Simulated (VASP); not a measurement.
# LuPbSe3Br (P3m1) in VASP: single point with PBE

Aim: the single point of LuPbSe3Br with PBE.

Everything below comes from runs of VASP 6.6.1. Logs are shortened: lines on timing, memory, paths and dates and some standing lists are left out, and cuts for length are marked.

**1. The cell of the first run**

The structure is trigonal, space group P3m1 (No. 156). The conventional cell has a = 4.272 Å, b = 4.272 Å, c = 11.003 Å, α = 90.00°, β = 90.00°, γ = 120.00°. Lu (site symmetry 3m) has 6 Se at 2.76 to 2.92 Å within 3.6 Å. Pb (site symmetry 3m) has 6 Se at 2.82 to 3.36 Å within 3.7 Å. Within 3.8 Å of Se (site symmetry 3m) lie 3 Lu at 2.76 Å and 3 Br at 3.47 Å and 3 Se at 3.74 Å. Within 3.8 Å of Se (site symmetry 3m) lie 3 Lu at 2.92 Å and 3 Pb at 3.36 Å and 3 Se at 3.74 Å. Within 3.7 Å of Se (site symmetry 3m) lie 3 Pb at 2.82 Å and 3 Br at 3.24 Å. Br (site symmetry 3m) has 6 Se at 3.24 to 3.47 Å and 3 Pb at 4.26 Å and 6 Br at 4.27 Å and 3 Lu at 4.43 Å within 4.5 Å.

The cell was generated, and may not be a known phase.

**2. Single point, PBE**

INCAR

```
PREC = Accurate
ENCUT = 600
EDIFF = 1E-6
ISMEAR = 0
SIGMA = 0.15
LREAL = False
LASPH = True
NELM = 120
ALGO = Normal
ISIF = 2
LWAVE = False
LCHARG = False
GGA = PE
NBANDS = 41
GGA_COMPAT = False
```

KPOINTS

```
regular mesh
0
Gamma
  3 3 1
```

POSCAR

```
LuPbSe3Br
1.0
    4.2720859440     -0.0000000028      0.0000000000
   -2.1360429696      3.6997349561      0.0000000000
    0.0000000000      0.0000000000     11.0034482055
Lu Pb Se Br
1 1 3 1
Direct
    0.0000000000      0.0000000000      0.9969966603
    0.6666666667      0.3333333333      0.3465080413
    0.6666666667      0.3333333333      0.8839047730
    0.3333333333      0.6666666667      0.1392780543
    0.0000000000      0.0000000000      0.4710119006
    0.3333333333      0.6666666667      0.6622995505
```

Potentials or basis: VASP PAW PBE potentials, release 64 (Lu, Pb_d, Se, Br).

On the command line:

```console
$ cat potpaw_PBE.64/Lu/POTCAR potpaw_PBE.64/Pb_d/POTCAR potpaw_PBE.64/Se/POTCAR potpaw_PBE.64/Br/POTCAR > POTCAR
$ mpirun -np 1 vasp_std > vasp.out
```

OUTCAR:

```text
PREC = Accurate
   ENCUT = 600
   EDIFF = 1E-6
   ISMEAR = 0
   LREAL = False
   LASPH = True
   NELM = 120
   ISIF = 2
   GGA = PE

 ion  position               nearest neighbor table
   1  0.000  0.000  0.997-   3 2.76   3 2.76   3 2.76   4 2.92   4 2.92   4 2.92
   2  0.667  0.333  0.347-   5 2.82   5 2.82   5 2.82   4 3.36   4 3.36   4 3.36
   3  0.667  0.333  0.884-   1 2.76   1 2.76   1 2.76
   4  0.333  0.667  0.139-   1 2.92   1 2.92   1 2.92   2 3.36   2 3.36   2 3.36
   5  0.000  0.000  0.471-   2 2.82   2 2.82   2 2.82
   6  0.333  0.667  0.662-

  LATTYP: Found a hexagonal cell.
 ALAT       =     4.2720859440
 C/A-ratio  =     2.5756617141

  Lattice vectors:

 A1 = (   4.2720859440,  -0.0000000028,   0.0000000000)
 A2 = (  -2.1360429696,   3.6997349561,   0.0000000000)
 A3 = (   0.0000000000,   0.0000000000,  11.0034482055)

Analysis of symmetry for initial positions (statically):
=====================================================================
 Subroutine PRICEL returns:
 Original cell was already a primitive cell.

 Routine SETGRP: Setting up the symmetry group for a
 hexagonal supercell.

 Subroutine GETGRP returns: Found  6 space group operations
 (whereof  6 operations were pure point group operations)
 out of a pool of 24 trial point group operations.

The static configuration has the point symmetry C_3v.

Analysis of symmetry for dynamics (positions and initial velocities):
=====================================================================
 Subroutine PRICEL returns:
 Original cell was already a primitive cell.

 Routine SETGRP: Setting up the symmetry group for a
 hexagonal supercell.

 Subroutine GETGRP returns: Found  6 space group operations
 (whereof  6 operations were pure point group operations)
 out of a pool of 24 trial point group operations.

The dynamic configuration has the point symmetry C_3v.

 Subroutine INISYM returns: Found  6 space group operations
 (whereof  6 operations are pure point group operations),
 and found     1 'primitive' translations

----------------------------------------------------------------------------------------

                                     Primitive cell

  volume of cell :     173.9159

  direct lattice vectors                    reciprocal lattice vectors
     4.272085944 -0.000000003  0.000000000     0.234077688  0.135144816  0.000000000
    -2.136042970  3.699734956  0.000000000     0.000000000  0.270289632  0.000000000
[... 74 lines left out ...]
   NSW    =      0    number of steps for IOM
   IBRION =     -1    ionic relax: 0-MD 1-quasi-New 2-CG
   NFREE  =      0    steps in history (QN), initial steepest desc. (CG)
   ISIF   =      2    stress and relaxation
   ISYM   =      2    0-nonsym 1-usesym 2-fastsym
   POTIM  = 0.5000    time-step for ionic-motion
   TEBEG  =    0.0;   TEEND  =   0.0 temperature during run
   PSTRESS=    0.0 pullay stress
   NELECT =      64.0000    total number of electrons
   NUPDOWN=      -1.0000    fix difference up-down
   EMIN   =  10.00;   EMAX   =-10.00  energy-range for DOS
   EFERMI =   0.00;   METHOD = LEGACY
   ISMEAR =     0;   SIGMA  =   0.15  broadening in eV -4-tet -1-fermi 0-gaus
   EFERMI_NEDOS =   21; number of points for ismear=-14 and -15
   IALGO  =     38    algorithm
   IMIX   =      4    mixing-type and parameters
     AMIX     =   0.40;   BMIX     =  1.00
     AMIX_MAG =   1.60;   BMIX_MAG =  1.00
  volume/ion in A,a.u.               =      28.99       195.61
  Fermi-wavevector in a.u.,A,eV,Ry     =   1.173154  2.216940 18.725566  1.376290
  Thomas-Fermi vector in A             =   2.309571
   LORBIT       =      0    0 simple, 1 ext, 2 COOP (PROOUT), +10 PAW based schemes
   GGA     = PE    functional components
   LHFCALC =     F    Hartree Fock is set to
   AEXX    =    0.0000 exact exchange contribution
   IVDW    =     0    specifies the selected vdW correction
   LEPSILON=     F    determine dielectric tensor
   LRPA    =     F    only Hartree local field effects (RPA)
 non-spin polarized calculation
 Gauss-broadening in eV      SIGMA  =   0.15
  energy-cutoff  :      600.00
  volume of cell :      173.92
 maximum number of plane-waves:      5869
 NGX is ok and might be reduce to    36

 number of electron      64.0000000 magnetization

 Free energy of the ion-electron system (eV)
  ---------------------------------------------------
  ext. energy  EPLUGINS =         0.00000000
  ---------------------------------------------------
  free energy    TOTEN  =       -24.50183915 eV

  energy without entropy =      -24.49599284  energy(sigma->0) =      -24.49891600

 E-fermi :   2.3002     XC(G=0):  -9.1904

 val. band max:        2.0351152115   @ k =   0.3333   0.0000   0.0000
 cond. band min:       2.5666143304   @ k =   0.3333   0.0000   0.0000
 fundamental gap:      0.5314991189
 Fermi energy:         2.3001705426

 k-point     1 :       0.0000    0.0000    0.0000
  band No.  band energies     occupation
      1     -53.5374      2.00000
      2     -24.2711      2.00000
      3     -24.1542      2.00000
      4     -24.1542      2.00000
      5     -14.1899      2.00000
      6     -14.1833      2.00000
[... 121 lines left out ...]
     40       8.5446      0.00000
     41       8.6412      0.00000

------------------------ aborting loop because EDIFF is reached ----------------------------------------

  FORCE on cell =-STRESS in cart. coord.  units (eV):
  Direction    XX          YY          ZZ          XY          YZ          ZX
  --------------------------------------------------------------------------------------
  -------------------------------------------------------------------------------------
  Total        0.0100915      0.0100915      0.3679220     -0.0000000      0.0000000      0.0000000
  in kB        0.0929665      0.0929665      3.3894317     -0.0000000      0.0000000      0.0000000
  external PRESSURE =       1.1917882 kB  Pullay stress =       0.0000000 kB

 VOLUME and BASIS-vectors are now :
 -----------------------------------------------------------------------------
  energy-cutoff  :      600.00
  volume of cell :      173.92
      direct lattice vectors                 reciprocal lattice vectors
     4.272085944 -0.000000003  0.000000000     0.234077688  0.135144816  0.000000000
    -2.136042970  3.699734956  0.000000000     0.000000000  0.270289632  0.000000000
     0.000000000  0.000000000 11.003448205     0.000000000  0.000000000  0.090880602

 POSITION                                       TOTAL-FORCE (eV/Angst)
 -----------------------------------------------------------------------------------
      0.00000      0.00000     10.97040         0.000000      0.000000      0.034292
      2.13604      1.23324      3.81278         0.000000      0.000000     -0.017348
      2.13604      1.23324      9.72600        -0.000000      0.000000     -0.085785
      0.00000      2.46649      1.53254        -0.000000     -0.000000      0.043593
      0.00000      0.00000      5.18276         0.000000      0.000000      0.018975
      0.00000      2.46649      7.28758         0.000000     -0.000000      0.006272
 -----------------------------------------------------------------------------------
    total drift:                                0.000000     -0.000000     -0.000552

  FREE ENERGIE OF THE ION-ELECTRON SYSTEM (eV)
  ---------------------------------------------------
  free  energy   TOTEN  =       -24.5018391529 eV

  energy  without entropy=      -24.4959928422  energy(sigma->0) =      -24.49891600
```

OSZICAR:

```text
N       E                     dE             d eps       ncg     rms          rms(c)
DAV:   1     0.604258285987E+03    0.60426E+03   -0.29441E+04   352   0.400E+03
DAV:   2     0.761656603086E+02   -0.52809E+03   -0.50149E+03   270   0.690E+02
DAV:   3    -0.182126453744E+02   -0.94378E+02   -0.89460E+02   310   0.182E+02
DAV:   4    -0.252027364749E+02   -0.69901E+01   -0.68835E+01   331   0.496E+01
DAV:   5    -0.255731558707E+02   -0.37042E+00   -0.36927E+00   436   0.965E+00    0.781E+00
DAV:   6    -0.245605938115E+02    0.10126E+01   -0.16103E+00   428   0.268E+01    0.444E+00
DAV:   7    -0.245015449944E+02    0.59049E-01   -0.60010E-01   348   0.414E+00    0.253E+00
DAV:   8    -0.244993431781E+02    0.22018E-02   -0.17500E-01   364   0.248E+00    0.695E-01
DAV:   9    -0.245003685529E+02   -0.10254E-02   -0.20236E-02   348   0.920E-01    0.292E-01
DAV:  10    -0.245014564908E+02   -0.10879E-02   -0.42577E-03   364   0.296E-01    0.123E-01
DAV:  11    -0.245016797725E+02   -0.22328E-03   -0.62316E-04   356   0.154E-01    0.645E-02
DAV:  12    -0.245018276038E+02   -0.14783E-03   -0.19891E-04   308   0.844E-02    0.202E-02
DAV:  13    -0.245018335280E+02   -0.59242E-05   -0.23704E-05   356   0.287E-02    0.129E-02
DAV:  14    -0.245018387759E+02   -0.52479E-05   -0.88893E-06   276   0.158E-02    0.333E-03
DAV:  15    -0.245018391529E+02   -0.37700E-06   -0.11055E-06   220   0.712E-03
   1 F= -.24501839E+02 E0= -.24498916E+02  d E =-.584631E-02
```

stdout:

```text
POSCAR found type information on POSCAR LuPbSeBr
 POSCAR found :  4 types and       6 ions
 scaLAPACK will be used
 LDA part: xc-table for (Slater+PW92), standard interpolation
 POSCAR, INCAR and KPOINTS ok, starting setup
 FFT: planning ... GRIDC
 FFT: planning ... GRID_SOFT
 FFT: planning ... GRID
 WAVECAR not read
 entering main loop
```

Wall time 46 s (1 thread of Intel Xeon 8481C, shared host); peak memory 0.35 GiB.

What came out:

| Property | Result |
| --- | --- |
| Free energy | -24.5018 eV |
| Pressure | 0.1 GPa |
| Largest force | 0.086 eV/Å |
| Band gap on the k mesh | 0.53 eV |

Forces on the atoms (eV/Å):
```
Lu   0.000  0.000  0.034
Pb   0.000  0.000 -0.017
Se   0.000  0.000 -0.086
Se   0.000  0.000  0.044
Se   0.000  0.000  0.019
Br   0.000  0.000  0.006
```

Caveat: the k points lie up to 0.57 Å⁻¹ apart; spin-orbit coupling is left out, which moves the levels of the heavy elements. A k mesh can miss the band edges.
